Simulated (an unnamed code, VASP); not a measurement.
# SnTe3: VASP beside the unnamed code

INCAR

```
SYSTEM = SnTe3
ALGO = Normal ; EDIFF = 1E-6
EDIFFG = -0.04 ; ENCUT = 600
GGA = PE ; IBRION = 2
ISIF = 3 ; ISMEAR = 0
LASPH = .TRUE. ; LCHARG = .FALSE.
LREAL = .FALSE. ; LWAVE = .FALSE.
NELM = 60 ; NSW = 90
PREC = Accurate ; SIGMA = 0.1
```

Contents of KPOINTS:

```
k-points
0
G
  4 4 4
  0 0 0
```

Contents of POSCAR:

```
SnTe3
1.0
    0.0000000000      5.1459789500      5.1459789500
    5.1459789500      0.0000000000      5.1459789500
    5.1459789500      5.1459789500      0.0000000000
Sn Te
2 6
Direct
    0.0000000000      0.0000000000      0.0000000000
    0.2500000000      0.2500000000      0.2500000000
    0.1250000000      0.1250000000      0.1250000000
    0.1250000000      0.1250000000      0.6250000000
    0.1250000000      0.6250000000      0.1250000000
    0.6250000000      0.1250000000      0.1250000000
    0.7500000000      0.7500000000      0.7500000000
    0.5000000000      0.5000000000      0.5000000000
```

Input for the unnamed code:

```yaml
crystal:
  lattice:
    - [0.0, 5.14597895, 5.14597895]
    - [5.14597895, 0.0, 5.14597895]
    - [5.14597895, 5.14597895, 0.0]
  atoms:
    - { symbol: Sn, position: [0.0, 0.0, 0.0] }
    - { symbol: Sn, position: [0.25, 0.25, 0.25] }
    - { symbol: Te, position: [0.125, 0.125, 0.125] }
    - { symbol: Te, position: [0.125, 0.125, 0.625] }
    - { symbol: Te, position: [0.125, 0.625, 0.125] }
    - { symbol: Te, position: [0.625, 0.125, 0.125] }
    - { symbol: Te, position: [0.75, 0.75, 0.75] }
    - { symbol: Te, position: [0.5, 0.5, 0.5] }
basis:
  ecutwfc: 420
kpoints:
  mp_grid: { grid: [4, 4, 4] }
hamiltonian:
  xc: pbe
scf:
  occupations: { method: gaussian, width: 0.1 }
  lower_state_search: "off"
output:
  forces: true
  stress: true
  eigenvalues: true
relax:
  adjacent_minimum: "off"
  f_tol: 0.04
  max_steps: 70
  cell: { stress_tol: 0.4 }
```

Alike in both runs: task relaxation of cell and atoms; functional PBE; k mesh 4 × 4 × 4; occupations gaussian, width 0.1 eV; no spin polarisation.

|  | VASP | unnamed code |
| --- | --- | --- |
| version | VASP 6.6.1 | unnamed code |
| potentials or method | VASP PAW PBE potentials, release 64 (Sn_d, Te) | scalar-relativistic, plane waves, PAW |
| plane-wave cutoff (eV) | 600 | 420 |
| valence electrons in the cell | 64 | 124 |

```tsv
	VASP	unnamed code	unnamed code less VASP
gap on the k mesh at the Fermi level, each at its own relaxed structure (eV)	none	none	-
relaxed volume (Å³/atom)	67.35	66.07	-1.280
relaxed length of the cell vector where the two differ most in proportion (Å)	9.134	9.076	-0.0582
```

A gap of «none» marks a metal or a gap that the smearing closes. VASP's potentials hold 64 valence electrons a cell and the unnamed code's 124, so a difference there can come from the potentials and not from the codes.

Neither program's run includes spin-orbit coupling. Noted on VASP's run: the volume moved by over 15 %.

Cost of the runs:

|  | VASP | unnamed code |
| --- | --- | --- |
| wall time | not given | 179 s |
| run on | 1 core | 1 thread |
| processor | Intel Xeon Platinum 8375C (Ice Lake) | Intel Xeon at 2.7 GHz |
| launch command | `mpirun -np 1 vasp_std > vasp.out` | `dft run input.yaml --threads 1 --pin off --max-ram 2560MiB --backend cpu --events-out ev --progress --plain --runs-dir out` |

Each run was timed once on a shared host, so it is rough. The unnamed code's time covers its whole relaxation, of 9 steps. The unnamed code was a development build.
